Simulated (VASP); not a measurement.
# Cs3Y2I9 (P6_3/mmc) in VASP: electric field gradients with PBE

Aim: the electric field gradients of Cs3Y2I9 with PBE.

Program: VASP 6.6.1. These are calculated values, not measurements. Logs are shortened: lines on timing, memory, paths and dates and some standing lists are left out, and cuts for length are marked.

## 1. The cell of the first run

It takes space group P6_3/mmc (No. 194, hexagonal). Conventional cell: a = 8.434 Å, b = 8.434 Å, c = 21.351 Å, α = 90.00°, β = 90.00°, γ = 120.00°. Within 5.5 Å of Cs (site symmetry -6m2) lie 12 I at 4.22 to 4.26 Å and 6 Y at 5.27 Å. Within 5.4 Å of Cs (site symmetry 3m) lie 12 I at 4.10 to 4.59 Å and 4 Y at 4.78 to 5.21 Å. Y (site symmetry 3m) has 6 I at 2.93 to 3.14 Å and 1 Y at 4.03 Å within 4.1 Å. I (site symmetry mm2) has 2 Y at 3.14 Å and 8 I at 4.17 to 4.31 Å and 2 Cs at 4.22 Å within 4.4 Å. I (site symmetry m) has 1 Y at 2.93 Å within 3.9 Å.

## 2. Electric field gradients, PBE (46.97 Å³/atom)

File INCAR:

```
PREC = Accurate ; ENCUT = 520
EDIFF = 1E-8 ; ISMEAR = -1
SIGMA = 0.02 ; LREAL = Auto
LASPH = True ; NELM = 100
ALGO = Normal ; ISIF = 2
LWAVE = False ; LCHARG = False
GGA = PE ; LEFG = True
NBANDS = 132
```

File KPOINTS:

```
regular mesh
0
Gamma
  4 4 2
```

File POSCAR:

```
Cs3Y2I9
1.0
    8.4339271154      0.0000000000      0.0000000000
   -4.2169635577      7.3039951356      0.0000000000
    0.0000000000      0.0000000000     21.3506981938
Cs Y I
6 4 18
Direct
    0.0000000000      0.0000000000      0.2500000000
    0.0000000000      0.0000000000      0.7500000000
    0.3333333333      0.6666666667      0.0682904749
    0.6666666667      0.3333333333      0.5682904749
    0.3333333333      0.6666666667      0.4317095251
    0.6666666667      0.3333333333      0.9317095251
    0.6666666667      0.3333333333      0.1555121837
    0.3333333333      0.6666666667      0.6555121837
    0.6666666667      0.3333333333      0.3444878163
    0.3333333333      0.6666666667      0.8444878163
    0.5017320268      0.0034640537      0.2500000000
    0.4982679732      0.5017320268      0.7500000000
    0.9965359463      0.4982679732      0.2500000000
    0.4982679732      0.9965359463      0.7500000000
    0.5017320268      0.4982679732      0.2500000000
    0.0034640537      0.5017320268      0.7500000000
    0.8379378985      0.6758757971      0.0839685303
    0.1620621015      0.8379378985      0.5839685303
    0.3241242029      0.1620621015      0.0839685303
    0.1620621015      0.3241242029      0.5839685303
    0.8379378985      0.1620621015      0.0839685303
    0.6758757971      0.8379378985      0.5839685303
    0.3241242029      0.1620621015      0.4160314697
    0.1620621015      0.8379378985      0.9160314697
    0.8379378985      0.6758757971      0.4160314697
    0.6758757971      0.8379378985      0.9160314697
    0.8379378985      0.1620621015      0.4160314697
    0.1620621015      0.3241242029      0.9160314697
```

Potentials or basis: VASP PAW PBE potentials, release 64 (Cs_sv, Y_sv, I).

Command:

```sh
$ cat potpaw_PBE.64/Cs_sv/POTCAR potpaw_PBE.64/Y_sv/POTCAR potpaw_PBE.64/I/POTCAR > POTCAR
$ mpirun -np 1 vasp_std > vasp.out
```

OUTCAR:

```text
PREC = Accurate
   ENCUT = 520
   EDIFF = 1E-8
   ISMEAR = -1
   LREAL = Auto
   LASPH = True
   NELM = 100
   ISIF = 2
   GGA = PE

 ion  position               nearest neighbor table
   1  0.000  0.000  0.250-
   2  0.000  0.000  0.750-
   3  0.333  0.667  0.068-
   4  0.667  0.333  0.568-
   5  0.333  0.667  0.432-
   6  0.667  0.333  0.932-
   7  0.667  0.333  0.156-  21 2.93  17 2.93  19 2.93  11 3.14  13 3.14  15 3.14   9 4.03
   8  0.333  0.667  0.656-  18 2.93  20 2.93  22 2.93  14 3.14  16 3.14  12 3.14  10 4.03
   9  0.667  0.333  0.344-  27 2.93  25 2.93  23 2.93  11 3.14  13 3.14  15 3.14   7 4.03
  10  0.333  0.667  0.844-  24 2.93  28 2.93  26 2.93  14 3.14  16 3.14  12 3.14   8 4.03
  11  0.502  0.003  0.250-   7 3.14   9 3.14
  12  0.498  0.502  0.750-   8 3.14  10 3.14
  13  0.997  0.498  0.250-   7 3.14   9 3.14
  14  0.498  0.997  0.750-   8 3.14  10 3.14
  15  0.502  0.498  0.250-   7 3.14   9 3.14
  16  0.003  0.502  0.750-   8 3.14  10 3.14
  17  0.838  0.676  0.084-   7 2.93
  18  0.162  0.838  0.584-   8 2.93
  19  0.324  0.162  0.084-   7 2.93
  20  0.162  0.324  0.584-   8 2.93
  21  0.838  0.162  0.084-   7 2.93
  22  0.676  0.838  0.584-   8 2.93
  23  0.324  0.162  0.416-   9 2.93
  24  0.162  0.838  0.916-  10 2.93
  25  0.838  0.676  0.416-   9 2.93
  26  0.676  0.838  0.916-  10 2.93
  27  0.838  0.162  0.416-   9 2.93
  28  0.162  0.324  0.916-  10 2.93

  LATTYP: Found a hexagonal cell.
 ALAT       =     8.4339271154
 C/A-ratio  =     2.5315251011

  Lattice vectors:

 A1 = (   8.4339271154,   0.0000000000,   0.0000000000)
 A2 = (  -4.2169635577,   7.3039951356,   0.0000000000)
 A3 = (   0.0000000000,   0.0000000000,  21.3506981938)

Analysis of symmetry for initial positions (statically):
=====================================================================
 Subroutine PRICEL returns:
 Original cell was already a primitive cell.

 Routine SETGRP: Setting up the symmetry group for a
 hexagonal supercell.

 Subroutine GETGRP returns: Found 24 space group operations
 (whereof 12 operations were pure point group operations)
 out of a pool of 24 trial point group operations.

[... 1220 lines left out ...]
    124       4.9946      0.00000
 [bands above 124 left out]

------------------------ aborting loop because EDIFF is reached ----------------------------------------

  FORCE on cell =-STRESS in cart. coord.  units (eV):
  Direction    XX          YY          ZZ          XY          YZ          ZX
  --------------------------------------------------------------------------------------
  -------------------------------------------------------------------------------------
  Total        4.2618216      4.2618216      4.5356808      0.0000000      0.0000000      0.0000000
  in kB        5.1916266      5.1916266      5.5252338      0.0000000      0.0000000      0.0000000
  external PRESSURE =       5.3028290 kB  Pullay stress =       0.0000000 kB

 VOLUME and BASIS-vectors are now :
 -----------------------------------------------------------------------------
  energy-cutoff  :      520.00
  volume of cell :     1315.23
      direct lattice vectors                 reciprocal lattice vectors
     8.433927115  0.000000000  0.000000000     0.118568727  0.068455686  0.000000000
    -4.216963558  7.303995136  0.000000000     0.000000000  0.136911373  0.000000000
     0.000000000  0.000000000 21.350698194     0.000000000  0.000000000  0.046836876

 POSITION                                       TOTAL-FORCE (eV/Angst)
 -----------------------------------------------------------------------------------
      0.00000      0.00000      5.33767         0.000000     -0.000000     -0.000000
      0.00000      0.00000     16.01302         0.000000      0.000000     -0.000000
     -0.00000      4.86933      1.45805         0.000000      0.000000     -0.004767
      4.21696      2.43467     12.13340         0.000000     -0.000000     -0.004767
     -0.00000      4.86933      9.21730         0.000000      0.000000      0.004767
      4.21696      2.43467     19.89265         0.000000     -0.000000      0.004767
[... 20 lines left out ...]
      6.38370      1.18370      8.88256        -0.041148      0.023757     -0.036874
      0.00000      2.36740     19.55791        -0.000000      0.047514     -0.036874
 -----------------------------------------------------------------------------------
    total drift:                               -0.000001      0.000000      0.000000

  FREE ENERGIE OF THE ION-ELECTRON SYSTEM (eV)
  ---------------------------------------------------
  free  energy   TOTEN  =      -100.7211790552 eV

  energy  without entropy=     -100.7211790552  energy(sigma->0) =     -100.72117906

 Electric field gradients (V/A^2)
---------------------------------------------------------------------
 ion       V_xx      V_yy      V_zz      V_xy      V_xz      V_yz
---------------------------------------------------------------------
   1       5.393     5.392   -10.785    -0.000    -0.000    -0.000
   2       5.393     5.392   -10.785    -0.000     0.000     0.000
   3      -8.470    -8.470    16.941     0.000    -0.000     0.000
   4      -8.470    -8.470    16.941     0.000     0.000    -0.000
   5      -8.470    -8.470    16.941     0.000     0.000    -0.000
   6      -8.470    -8.470    16.941     0.000    -0.000     0.000
[... 20 lines left out ...]
  27      20.471   -21.625     1.154   -36.456    48.598   -28.058
  28     -42.672    41.518     1.154    -0.000     0.000   -56.117
---------------------------------------------------------------------

 Electric field gradients after diagonalization (V/A^2)
 (convention: |V_zz| > |V_xx| > |V_yy|)
----------------------------------------------------------------------
 ion       V_xx      V_yy      V_zz     asymmetry (V_yy - V_xx)/ V_zz
----------------------------------------------------------------------
   1       5.393     5.392   -10.785       0.000
   2       5.393     5.392   -10.785       0.000
   3      -8.471    -8.470    16.941       0.000
   4      -8.471    -8.470    16.941       0.000
   5      -8.471    -8.470    16.941       0.000
   6      -8.471    -8.470    16.941       0.000
[... 20 lines left out ...]
  27     -42.673   -38.299    80.972       0.054
  28     -42.672   -38.299    80.972       0.054
----------------------------------------------------------------------

           NMR quadrupolar parameters

 Cq : quadrupolar parameter    Cq=e*Q*V_zz/h
 eta: asymmetry parameters     (V_yy - V_xx)/ V_zz
 Q  : nuclear electric quadrupole moment in mb (millibarn)
----------------------------------------------------------------------
 ion       Cq(MHz)       eta       Q (mb)
----------------------------------------------------------------------
   1      -0.026       0.000       1.000
   2      -0.026       0.000       1.000
   3       0.041       0.000       1.000
   4       0.041       0.000       1.000
   5       0.041       0.000       1.000
   6       0.041       0.000       1.000
[... 20 lines left out ...]
  27       0.196       0.054       1.000
  28       0.196       0.054       1.000
----------------------------------------------------------------------
```

Wall time 66 min (1 thread of Intel Xeon Platinum 8175M at 2.50GHz (Skylake/Cascade Lake), shared host); peak memory 1.8 GiB.

What came out:

- Free energy: -100.7212 eV
- Pressure: 0.5 GPa
- Largest force: 0.060 eV/Å
- Band gap on the k mesh: 2.54 eV
- Largest electric field gradient by atom: Cs -10.8, +16.9 (each value once); Y +6.8; I -145.1, +81.0 (each value once) V/Å²

Forces in eV/Å, atoms in the order of the input:
```
Cs   0.000  0.000  0.000
Cs   0.000  0.000  0.000
Cs   0.000  0.000 -0.005
Cs   0.000  0.000 -0.005
Cs   0.000  0.000  0.005
Cs   0.000  0.000  0.005
Y    0.000  0.000 -0.029
Y    0.000  0.000 -0.029
Y    0.000  0.000  0.029
Y    0.000  0.000  0.029
I    0.000  0.050  0.000
I   -0.043  0.025  0.000
I   -0.043 -0.025  0.000
I    0.000 -0.050  0.000
I    0.043 -0.025  0.000
I    0.043  0.025  0.000
I    0.000 -0.048  0.037
I    0.041 -0.024  0.037
I    0.041  0.024  0.037
I    0.000  0.048  0.037
I   -0.041  0.024  0.037
I   -0.041 -0.024  0.037
I    0.041  0.024 -0.037
I    0.041 -0.024 -0.037
I    0.000 -0.048 -0.037
I   -0.041 -0.024 -0.037
I   -0.041  0.024 -0.037
I    0.000  0.048 -0.037
```

Levels at points of the mesh, in eV from the valence-band top:
```
           k point  band 110  band 111  band 112  band 113  band 114  band 115
(0.00, 0.00, 0.00)     -0.06     -0.06      0.00      2.54      2.70      3.14
(0.50, 0.00, 0.00)     -0.29     -0.11     -0.07      2.88      2.89      3.27
(0.00, 0.00, 0.50)     -0.09     -0.04     -0.04      2.62      2.62      3.16
(0.50, 0.00, 0.50)     -0.31     -0.09     -0.09      2.88      2.88      3.30
```

Electric field gradients, principal values (V/Å²):
| atom | least | middle | greatest (by size) |
| --- | --- | --- | --- |
| 1 Cs | 5.392 | 5.393 | -10.785 |
| 2 Cs | 5.392 | 5.393 | -10.785 |
| 3 Cs | -8.470 | -8.471 | 16.941 |
| 4 Cs | -8.470 | -8.471 | 16.941 |
| 5 Cs | -8.470 | -8.471 | 16.941 |
| 6 Cs | -8.470 | -8.471 | 16.941 |
| 7 Y | -3.412 | -3.412 | 6.824 |
| 8 Y | -3.412 | -3.412 | 6.824 |
| 9 Y | -3.412 | -3.412 | 6.824 |
| 10 Y | -3.412 | -3.412 | 6.824 |
| 11 I | 23.479 | 121.667 | -145.146 |
| 12 I | 23.478 | 121.667 | -145.145 |
| 13 I | 23.479 | 121.667 | -145.146 |
| 14 I | 23.479 | 121.667 | -145.146 |
| 15 I | 23.478 | 121.667 | -145.145 |
| 16 I | 23.479 | 121.667 | -145.146 |
| 17 I | -38.299 | -42.672 | 80.972 |
| 18 I | -38.299 | -42.673 | 80.972 |
| 19 I | -38.299 | -42.672 | 80.972 |
| 20 I | -38.299 | -42.672 | 80.972 |
| 21 I | -38.299 | -42.673 | 80.972 |
| 22 I | -38.299 | -42.672 | 80.972 |
| 23 I | -38.299 | -42.672 | 80.972 |
| 24 I | -38.299 | -42.673 | 80.972 |
| 25 I | -38.299 | -42.672 | 80.972 |
| 26 I | -38.299 | -42.672 | 80.972 |
| 27 I | -38.299 | -42.673 | 80.972 |
| 28 I | -38.299 | -42.672 | 80.972 |

Caveat: without QUAD_EFG the Cq values of the log hold for a quadrupole moment of 1 mb, not for the nuclei; spin-orbit coupling is left out, which moves the levels of the heavy elements. A k mesh can miss the band edges.
